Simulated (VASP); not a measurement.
# Ba2TiO4 (P4/mmm) in VASP: relaxation of volume and atoms at fixed shape with r2SCAN+D3(BJ)+U

Aim: the relaxation of volume and atoms at fixed shape of Ba2TiO4 with r2SCAN+D3(BJ)+U.

Program: VASP 6.6.1. These are calculated values, not measurements. Logs are shortened: lines on timing, memory, paths and dates and some standing lists are left out, and cuts for length are marked.

### 1 The cell of the first run

Symmetry: P4/mmm, No. 123, tetragonal system. The conventional cell has a = 3.982 Å, b = 3.982 Å, c = 8.788 Å, α = 90.00°, β = 90.00°, γ = 90.00°. Within 3.7 Å of Ba (site symmetry 4mm) lie 8 O at 2.81 to 2.82 Å and 4 Ti at 3.44 Å. Ti (site symmetry 4/mmm) has 6 O at 1.99 Å within 2.6 Å. Within 2.6 Å of O (site symmetry mmm) lie 2 Ti at 1.99 Å. Within 2.6 Å of O (site symmetry 4mm) lie 1 Ti at 1.99 Å.

### 2 Relaxation of volume and atoms at fixed shape, r2SCAN+D3(BJ)+U

The input, POSCAR:

```
Ba2TiO4
1.0
    3.9820500000      0.0000000000      0.0000000000
    0.0000000000      3.9820500000      0.0000000000
    0.0000000000      0.0000000000      8.7881500000
Ba Ti O
2 1 4
Direct
    0.0000000000      0.0000000000      0.7255700000
    0.0000000000      0.0000000000      0.2744300000
    0.5000000000      0.5000000000      0.5000000000
    0.0000000000      0.5000000000      0.5000000000
    0.5000000000      0.5000000000      0.7266200000
    0.5000000000      0.5000000000      0.2733800000
    0.5000000000      0.0000000000      0.5000000000
```

The input, INCAR.step1:

```
SYSTEM = Ba2TiO4
ALGO     = Normal         ! electronic algorithm
EDIFF    = 1E-5           ! SCF threshold, eV
EDIFFG   = -0.005         ! ionic threshold
ENCUT    = 660            ! plane-wave cutoff, eV
GGA      = PE             ! functional
GGA_COMPAT= .False.      
IBRION   = 2              ! ionic algorithm
ISIF     = 3              ! what is computed and relaxed
ISMEAR   = 0              ! smearing method
LASPH    = .True.         ! aspherical terms in the spheres
LCHARG   = .False.        ! write CHGCAR
LDAU     = .True.         ! DFT+U
LDAUJ    = 0 0.9 0      
LDAUL    = -1 2 -1        ! shell
LDAUTYPE = 1            
LDAUU    = 0 6.9 0        ! U, eV
LMAXMIX  = 4              ! l up to which the mixer works
LREAL    = .False.        ! projectors in reciprocal space
LWAVE    = .True.         ! write WAVECAR
NELM     = 200            ! most SCF steps
NELMIN   = 4            
NSW      = 100            ! ionic steps
PREC     = Accurate       ! precision mode
SIGMA    = 0.01           ! smearing width, eV
```

The input, INCAR.step2:

```
SYSTEM = Ba2TiO4
ALGO     = Normal         ! electronic algorithm
EDIFF    = 1E-7           ! SCF threshold, eV
EDIFFG   = -0.03          ! ionic threshold
ENCUT    = 660            ! plane-wave cutoff, eV
GGA_COMPAT= .False.      
IBRION   = 2              ! ionic algorithm
ISIF     = 8              ! what is computed and relaxed
ISMEAR   = 0              ! smearing method
ISTART   = 1            
IVDW     = 12             ! dispersion correction
LASPH    = .True.         ! aspherical terms in the spheres
LCHARG   = .False.        ! write CHGCAR
LDAU     = .True.         ! DFT+U
LDAUJ    = 0 0.9 0      
LDAUL    = -1 2 -1        ! shell
LDAUPRINT= 1            
LDAUTYPE = 1            
LDAUU    = 0 6.9 0        ! U, eV
LMAXMIX  = 4              ! l up to which the mixer works
LMIXTAU  = .True.       
LREAL    = .False.        ! projectors in reciprocal space
LWAVE    = .False.        ! write WAVECAR
METAGGA  = R2SCAN         ! meta-GGA
NELM     = 200            ! most SCF steps
NELMIN   = 4            
NSW      = 80             ! ionic steps
PREC     = Accurate       ! precision mode
SIGMA    = 0.01           ! smearing width, eV
VDW_A1   = 0.49484001   
VDW_A2   = 5.73083694   
VDW_S6   = 1.0          
VDW_S8   = 0.78981345
```

The input, KPOINTS:

```
k-points
0
Gamma
  4 4 2
  0 0 0
```

Potentials or basis: VASP PAW PBE potentials, release 64 (Ba_sv, Ti_sv, O).

Started as:

```bash
$ cat potpaw_PBE.64/Ba_sv/POTCAR potpaw_PBE.64/Ti_sv/POTCAR potpaw_PBE.64/O/POTCAR > POTCAR
$ cp INCAR.step1 INCAR
$ mpirun -np 1 vasp_std > vasp.out
$ cp INCAR.step2 INCAR
$ mpirun -np 1 vasp_std > vasp.out
```

OUTCAR:

```text
SYSTEM = Ba2TiO4
   EDIFF = 1E-7
   EDIFFG = -0.03
   ENCUT = 660
   IBRION = 2
   ISIF = 8
   ISMEAR = 0
   ISTART = 1
   IVDW = 12
   LASPH = .True.
   LREAL = .False.
   METAGGA = R2SCAN
   NELM = 200
   NELMIN = 4
   NSW = 80
   PREC = Accurate
 IVDW          = 12

 ion  position               nearest neighbor table
   1  0.000  0.000  0.726-   4 2.81   7 2.81   4 2.81   7 2.81   5 2.82   5 2.82   5 2.82   5 2.82
                             3 3.44   3 3.44   3 3.44   3 3.44   2 3.96
   2  0.000  0.000  0.274-   4 2.81   7 2.81   4 2.81   7 2.81   6 2.82   6 2.82   6 2.82   6 2.82
                             3 3.44   3 3.44   3 3.44   3 3.44   1 3.96
   3  0.500  0.500  0.500-   4 1.99   7 1.99   7 1.99   4 1.99   6 1.99   5 1.99   1 3.44   2 3.44
                             1 3.44   1 3.44   2 3.44   2 3.44   1 3.44   2 3.44
   4  0.000  0.500  0.500-   3 1.99   3 1.99   1 2.81   1 2.81   2 2.81   2 2.81
   5  0.500  0.500  0.727-   3 1.99   1 2.82   1 2.82   1 2.82   1 2.82
   6  0.500  0.500  0.273-   3 1.99   2 2.82   2 2.82   2 2.82   2 2.82
   7  0.500  0.000  0.500-   3 1.99   3 1.99   1 2.81   2 2.81   1 2.81   2 2.81

  LATTYP: Found a simple tetragonal cell.
 ALAT       =     3.9820500000
 C/A-ratio  =     2.2069411484

  Lattice vectors:

 A1 = (   3.9820500000,   0.0000000000,   0.0000000000)
 A2 = (   0.0000000000,   3.9820500000,   0.0000000000)
 A3 = (   0.0000000000,   0.0000000000,   8.7881500000)

Analysis of symmetry for initial positions (statically):
=====================================================================
 Subroutine PRICEL returns:
 Original cell was already a primitive cell.

 Routine SETGRP: Setting up the symmetry group for a
 simple tetragonal supercell.

 Subroutine GETGRP returns: Found 16 space group operations
 (whereof 16 operations were pure point group operations)
 out of a pool of 16 trial point group operations.

The static configuration has the point symmetry D_4h.

Analysis of symmetry for dynamics (positions and initial velocities):
=====================================================================
 Subroutine PRICEL returns:
 Original cell was already a primitive cell.

 Routine SETGRP: Setting up the symmetry group for a
 simple tetragonal supercell.

 Subroutine GETGRP returns: Found 16 space group operations
 (whereof 16 operations were pure point group operations)
 out of a pool of 16 trial point group operations.

The dynamic configuration has the point symmetry D_4h.

 Subroutine INISYM returns: Found 16 space group operations
 (whereof 16 operations are pure point group operations),
 and found     1 'primitive' translations

----------------------------------------------------------------------------------------

                                     Primitive cell

  volume of cell :     139.3513

  direct lattice vectors                    reciprocal lattice vectors
     3.982050000  0.000000000  0.000000000     0.251126932  0.000000000  0.000000000
     0.000000000  3.982050000  0.000000000     0.000000000  0.251126932  0.000000000
     0.000000000  0.000000000  8.788150000     0.000000000  0.000000000  0.113789592

  length of vectors
     3.982050000  3.982050000  8.788150000     0.251126932  0.251126932  0.113789592

  position of ions in fractional coordinates (direct lattice)
     0.000000000  0.000000000  0.725570000
     0.000000000  0.000000000  0.274430000
     0.500000000  0.500000000  0.500000000
     0.000000000  0.500000000  0.500000000
     0.500000000  0.500000000  0.726620000
     0.500000000  0.500000000  0.273380000
     0.500000000  0.000000000  0.500000000

  ion indices of the primitive-cell ions
   primitive index   ion index
                 1           1
                 2           2
                 3           3
                 4           4
                 5           5
                 6           6
                 7           7

----------------------------------------------------------------------------------------

 KPOINTS: k-points

Automatic generation of k-mesh.
[... 32 lines left out ...]
  0.250000  0.250000  0.500000      4.000000
  0.500000  0.250000  0.500000      4.000000
  0.500000  0.500000  0.500000      1.000000
   k-points           NKPTS =     12   k-points in BZ     NKDIM =     12   number of bands    NBANDS=     33
   number of dos      NEDOS =    301   number of ions     NIONS =      7
   total plane-waves  NPLWV = 103680
   dimension x,y,z NGX =    36 NGY =   36 NGZ =   80
   dimension x,y,z NGXF=    72 NGYF=   72 NGZF=  160
   ions per type =               2   1   4
   NGX,Y,Z   is equivalent  to a cutoff of  15.03, 15.03, 15.13 a.u.
   NGXF,Y,Z  is equivalent  to a cutoff of  30.06, 30.06, 30.27 a.u.
 SYSTEM =  Ba2TiO4
   PREC   = accura    normal or accurate (medium, high low for compatibility)
   ISTART =      1    job   : 0-new  1-cont  2-samecut
   ICHARG =      0    charge: 1-file 2-atom 10-const
   ISPIN  =      1    spin polarized calculation?
   LNONCOLLINEAR =      F non collinear calculations
   LSORBIT =      F    spin-orbit coupling
   LASPH  =      T    aspherical Exc in radial PAW
   ENCUT  =  660.0 eV  48.51 Ry    6.96 a.u.   8.34  8.34 18.41*2*pi/ulx,y,z
   NELM   =    200;   NELMIN=  4; NELMDL=  0     # of ELM steps
   EDIFF  = 0.1E-06   stopping-criterion for ELM
   LREAL  =      F    real-space projection
   EDIFFG = -.3E-01   stopping-criterion for IOM
   NSW    =     80    number of steps for IOM
   IBRION =      2    ionic relax: 0-MD 1-quasi-New 2-CG
   NFREE  =      1    steps in history (QN), initial steepest desc. (CG)
   ISIF   =      8    stress and relaxation
   ISYM   =      2    0-nonsym 1-usesym 2-fastsym
   POTIM  = 0.5000    time-step for ionic-motion
   TEBEG  =    0.0;   TEEND  =   0.0 temperature during run
   PSTRESS=    0.0 pullay stress
   NELECT =      56.0000    total number of electrons
   NUPDOWN=      -1.0000    fix difference up-down
   EMIN   =  10.00;   EMAX   =-10.00  energy-range for DOS
   EFERMI =   0.00;   METHOD = LEGACY
   ISMEAR =     0;   SIGMA  =   0.01  broadening in eV -4-tet -1-fermi 0-gaus
   EFERMI_NEDOS =   21; number of points for ismear=-14 and -15
   IALGO  =     38    algorithm
   IMIX   =      4    mixing-type and parameters
     AMIX     =   0.40;   BMIX     =  1.00
     AMIX_MAG =   1.60;   BMIX_MAG =  1.00
  volume/ion in A,a.u.               =      19.91       134.34
  Fermi-wavevector in a.u.,A,eV,Ry     =   1.208093  2.282966 19.857566  1.459490
  Thomas-Fermi vector in A             =   2.343712
   LORBIT       =      0    0 simple, 1 ext, 2 COOP (PROOUT), +10 PAW based schemes
 LDA+U is selected, type is set to LDAUTYPE =  1
   angular momentum for each species LDAUL =    -1    2   -1
   U (eV)           for each species LDAUU =   0.0  6.9  0.0
   J (eV)           for each species LDAUJ =   0.0  0.9  0.0
   METAGGA = R2SCAN    functional components
   LHFCALC =     F    Hartree Fock is set to
   AEXX    =    0.0000 exact exchange contribution
   IVDW    =    12    specifies the selected vdW correction
   LEPSILON=     F    determine dielectric tensor
   LRPA    =     F    only Hartree local field effects (RPA)
 conjugate gradient relaxation of ions
 non-spin polarized calculation
 Gauss-broadening in eV      SIGMA  =   0.01
  energy-cutoff  :      660.00
  volume of cell :      139.35
 maximum number of plane-waves:      5436
 NGX is ok and might be reduce to    36

--------------------------------------- Ionic step        1  -------------------------------------------

 number of electron      56.0000001 magnetization

 Free energy of the ion-electron system (eV)
  ---------------------------------------------------
  ext. energy  EPLUGINS =         0.00000000
  ---------------------------------------------------
  free energy    TOTEN  =      -107.74394857 eV

  energy without entropy =     -107.74394857  energy(sigma->0) =     -107.74394857

------------------------ aborting loop because EDIFF is reached ----------------------------------------

 Edisp (eV)   -0.64483

 E8    (eV) :    -0.2484
[... 300 lines left out ...]
  FREE ENERGIE OF THE ION-ELECTRON SYSTEM (eV)
  ---------------------------------------------------
  free  energy   TOTEN  =      -108.3923314530 eV

  energy  without entropy=     -108.3923314530  energy(sigma->0) =     -108.39233145

atom =   3  type =  2  l = 2

 onsite density matrix

spin component  1

  0.0774  0.0000  0.0000 -0.0000  0.0000
  0.0000  0.0888  0.0000  0.0000  0.0000
  0.0000  0.0000  0.2570 -0.0000  0.0000
 -0.0000  0.0000 -0.0000  0.0888 -0.0000
  0.0000  0.0000  0.0000 -0.0000  0.2239

spin component  2

  0.0774  0.0000  0.0000 -0.0000  0.0000
  0.0000  0.0888  0.0000  0.0000  0.0000
  0.0000  0.0000  0.2570 -0.0000  0.0000
 -0.0000  0.0000 -0.0000  0.0888 -0.0000
  0.0000  0.0000  0.0000 -0.0000  0.2239

 occupancies and eigenvectors

  o =  0.0774  v =  1.0000  0.0000  0.0000  0.0000  0.0000  0.0000  0.0000  0.0000  0.0000  0.0000      0.0000  0.0000  0.0000  0.0000  0.0000  0.0000  0.0000  0.0000  0.0000  0.0000
  o =  0.0774  v =  0.0000  0.0000  0.0000  0.0000  0.0000  1.0000  0.0000  0.0000  0.0000  0.0000      0.0000  0.0000  0.0000  0.0000  0.0000  0.0000  0.0000  0.0000  0.0000  0.0000
  o =  0.0888  v =  0.0000  0.2703 -0.0000 -0.9628 -0.0000  0.0000  0.0000  0.0000  0.0000  0.0000      0.0000  0.0000  0.0000  0.0000  0.0000  0.0000  0.0000  0.0000  0.0000  0.0000
  o =  0.0888  v =  0.0000  0.0000  0.0000  0.0000  0.0000  0.0000  0.2703 -0.0000 -0.9628 -0.0000      0.0000  0.0000  0.0000  0.0000  0.0000  0.0000  0.0000  0.0000  0.0000  0.0000
  o =  0.0888  v =  0.0000  0.0000  0.0000  0.0000  0.0000  0.0000  0.9628 -0.0000  0.2703 -0.0000      0.0000  0.0000  0.0000  0.0000  0.0000  0.0000  0.0000  0.0000  0.0000  0.0000
  o =  0.0888  v =  0.0000  0.9628 -0.0000  0.2703 -0.0000  0.0000  0.0000  0.0000  0.0000  0.0000      0.0000  0.0000  0.0000  0.0000  0.0000  0.0000  0.0000  0.0000  0.0000  0.0000
  o =  0.2239  v =  0.0000  0.0000  0.0000  0.0000  0.0000  0.0000 -0.0000 -0.0000  0.0000 -1.0000      0.0000  0.0000  0.0000  0.0000  0.0000  0.0000  0.0000  0.0000  0.0000  0.0000
  o =  0.2239  v =  0.0000 -0.0000 -0.0000  0.0000 -1.0000  0.0000  0.0000  0.0000  0.0000  0.0000      0.0000  0.0000  0.0000  0.0000  0.0000  0.0000  0.0000  0.0000  0.0000  0.0000
  o =  0.2570  v =  0.0000 -0.0000 -1.0000  0.0000  0.0000  0.0000  0.0000  0.0000  0.0000  0.0000      0.0000  0.0000  0.0000  0.0000  0.0000  0.0000  0.0000  0.0000  0.0000  0.0000
  o =  0.2570  v =  0.0000  0.0000  0.0000  0.0000  0.0000  0.0000 -0.0000 -1.0000  0.0000  0.0000      0.0000  0.0000  0.0000  0.0000  0.0000  0.0000  0.0000  0.0000  0.0000  0.0000

--------------------------------------- Ionic step        8  -------------------------------------------

 number of electron      56.0000004 magnetization

 Free energy of the ion-electron system (eV)
  ---------------------------------------------------
  ext. energy  EPLUGINS =         0.00000000
  ---------------------------------------------------
  free energy    TOTEN  =      -107.74200582 eV

  energy without entropy =     -107.74200582  energy(sigma->0) =     -107.74200582

 E-fermi :   1.6051     XC(G=0):  -9.3637

 val. band max:        1.5491186291   @ k =   0.5000   0.5000   0.0000
 cond. band min:       3.9266953656   @ k =   0.0000   0.0000   0.0000
 fundamental gap:      2.3775767365
 Fermi energy:         1.6051463805

 k-point     1 :       0.0000    0.0000    0.0000
  band No.  band energies     occupation
      1     -58.6057      2.00000
      2     -33.7631      2.00000
      3     -33.7631      2.00000
      4     -33.6227      2.00000
      5     -25.0323      2.00000
      6     -24.9706      2.00000
[... 459 lines left out ...]
  FREE ENERGIE OF THE ION-ELECTRON SYSTEM (eV)
  ---------------------------------------------------
  free  energy   TOTEN  =      -108.3923967358 eV

  energy  without entropy=     -108.3923967358  energy(sigma->0) =     -108.39239674

 reached required accuracy - stopping structural energy minimisation
```

Wall time 36 min (1 thread of AMD EPYC 9R45 (Zen 5), shared host); peak memory 0.4 GiB.

What came out:

- Free energy: -108.3924 eV
- Relaxed volume: 19.73 Å³/atom
- Relaxed cell: a = 3.970 Å, b = 3.970 Å, c = 8.762 Å, α = 90.00°, β = 90.00°, γ = 90.00°
- Space group after relaxing (to 0.1 Å): P4/mmm (No. 123)
- Energy gained by relaxing: 0.5 meV/atom
- Ionic steps: 8
- Pressure after relaxing: -0.1 GPa
- Largest force after relaxing: 0.015 eV/Å
- Band gap on the k mesh: 2.38 eV (least direct gap 2.47 eV)
- Dispersion energy per atom: -0.093 eV

Forces on the atoms (eV/Å):
```
Ba   0.000  0.000 -0.015
Ba   0.000  0.000  0.015
Ti   0.000  0.000  0.000
O    0.000  0.000  0.000
O    0.000  0.000 -0.007
O    0.000  0.000  0.007
O    0.000  0.000  0.000
```

The path:
| step | energy change (eV) | largest force (eV/Å) | pressure (GPa) | volume (Å³) |
| --- | --- | --- | --- | --- |
| 1 | 0.0000 | 0.1011 | -0.09 | 139.35 |
| 2 | -0.0012 | 0.0659 | -0.10 | 139.13 |
| 3 | -0.0024 | 0.0872 | -0.09 | 138.58 |
| 4 | -0.0033 | 0.0579 | 0.15 | 138.20 |
| 5 | -0.0034 | 0.0543 | 0.04 | 138.15 |
| 6 | -0.0035 | 0.0471 | 0.07 | 138.06 |
| 7 | -0.0036 | 0.0328 | 0.14 | 137.88 |
| 8 | -0.0036 | 0.0150 | -0.12 | 138.11 |

Final structure:
```
CELL_PARAMETERS angstrom
3.97018 0.00000 0.00000
0.00000 3.97018 0.00000
0.00000 0.00000 8.76196
ATOMIC_POSITIONS crystal
Ba 0.00000 0.00000 0.72827
Ba 0.00000 0.00000 0.27173
Ti 0.50000 0.50000 0.50000
O 0.00000 0.50000 0.50000
O 0.50000 0.50000 0.72882
O 0.50000 0.50000 0.27118
O 0.50000 0.00000 0.50000
```

Levels at points of the mesh, in eV from the valence-band top:
| k point | band 26 | band 27 | band 28 | band 29 | band 30 | band 31 |
| --- | --- | --- | --- | --- | --- | --- |
| (0.00, 0.00, 0.00) | -0.39 | -0.09 | -0.09 | 2.38 | 3.16 | 4.09 |
| (0.50, 0.00, 0.00) | -0.83 | -0.33 | -0.26 | 3.97 | 4.10 | 4.28 |
| (0.50, 0.50, 0.00) | -0.21 | 0.00 | 0.00 | 4.50 | 4.50 | 5.04 |
| (0.00, 0.00, 0.50) | -0.67 | -0.09 | -0.09 | 2.98 | 3.16 | 4.05 |
| (0.50, 0.00, 0.50) | -0.82 | -0.43 | -0.27 | 4.08 | 4.28 | 4.65 |
| (0.50, 0.50, 0.50) | -0.20 | -0.03 | -0.03 | 4.89 | 4.89 | 5.38 |

Eigenvalues of the final occupation matrices:
```csv
site,spin,trace,eigenvalues
site 3 d,1,0.74,0.08 0.09 0.09 0.22 0.26
site 3 d,2,0.74,0.08 0.09 0.09 0.22 0.26
```

Caveat: the PAW data sets were made with another functional, which shifts forces and pressure a little; spin-orbit coupling is left out, which moves the levels of the heavy elements. A k mesh can miss the band edges.
